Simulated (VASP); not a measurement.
Here is a VASP 6.6.1 calculation.

Contents of INCAR:

```
PREC = Accurate ; ENCUT = 520
EDIFF = 1E-6 ; ISMEAR = 0
SIGMA = 0.15 ; LREAL = F
LASPH = T ; NELM = 120
ALGO = Normal ; ISIF = 2
LWAVE = F ; LCHARG = F
GGA = PS ; NBANDS = 29
GGA_COMPAT = F ; NELMDL = -8
```

KPOINTS

```
Automatic mesh
0
Gamma
  4 4 1
```

The input POSCAR:

```
Be12H2S
1.0
    4.5800000000      0.0000000000      0.0000000000
    2.2900000000      3.9663960000      0.0000000000
    0.0000000000      0.0000000000     15.5884300000
Be S H
12 1 2
Direct
    0.0000000000      0.0000000000      0.0641500780
    0.5000000000      0.0000000000      0.0641500780
    0.0000000000      0.5000000000      0.0641500780
    0.5000000000      0.5000000000      0.0641500780
   -0.1672277953      0.3298651975      0.1752737768
    0.3348206857      0.3247787160      0.1767446112
   -0.1715619579      0.8308885447      0.1777126369
    0.3353381247      0.8309150171      0.1794456530
   -0.0059590307     -0.0035548644      0.2879395167
    0.4980218247     -0.0063296756      0.3012382902
    0.0022790867      0.4917920450      0.2870626484
    0.5003094955      0.4866836292      0.2867917423
    0.5177049419      0.8577058367      0.4490252707
    0.6233940345      1.0304669529      0.4998256399
    0.1971807900      1.0368934418      0.4810618516
```

Potentials or basis: VASP PAW PBE potentials, release 64 (Be, S, H).

Launch:

```bash
$ cat potpaw_PBE.64/Be/POTCAR potpaw_PBE.64/S/POTCAR potpaw_PBE.64/H/POTCAR > POTCAR
$ mpirun -np 1 vasp_std > vasp.out
```

Problem. What does it give for the largest force?

Solution. 0.211 eV/Å.

Problem. Predict the band gap on the k mesh.

Solution. Zero (bands 16 and 17 overlap by 1.65 eV).

Forces on the atoms (eV/Å):
```
Be   0.025 -0.101 -0.080
Be  -0.077 -0.121  0.155
Be  -0.058 -0.003 -0.095
Be  -0.006  0.062 -0.067
Be   0.007 -0.011 -0.004
Be  -0.009  0.005  0.020
Be   0.000  0.002  0.027
Be   0.000  0.010 -0.069
Be   0.053 -0.008  0.016
Be   0.008  0.020  0.103
Be  -0.027 -0.028 -0.008
Be   0.028  0.044  0.073
S   -0.107  0.034 -0.020
H    0.056  0.098  0.019
H    0.106 -0.003 -0.070
```

Caveat: the k points lie up to 0.40 Å⁻¹ apart, too coarse for converged energies and pressures of a metal; there is no dipole correction, which matters where the two faces differ; the PAW data sets were made with another functional, which shifts forces and pressure a little.

Run time: the PBEsol single point behind this (15 atoms in its input) took 2.9 min (wall time) on one MPI rank of Intel Xeon 8481C. The host was shared with other jobs.
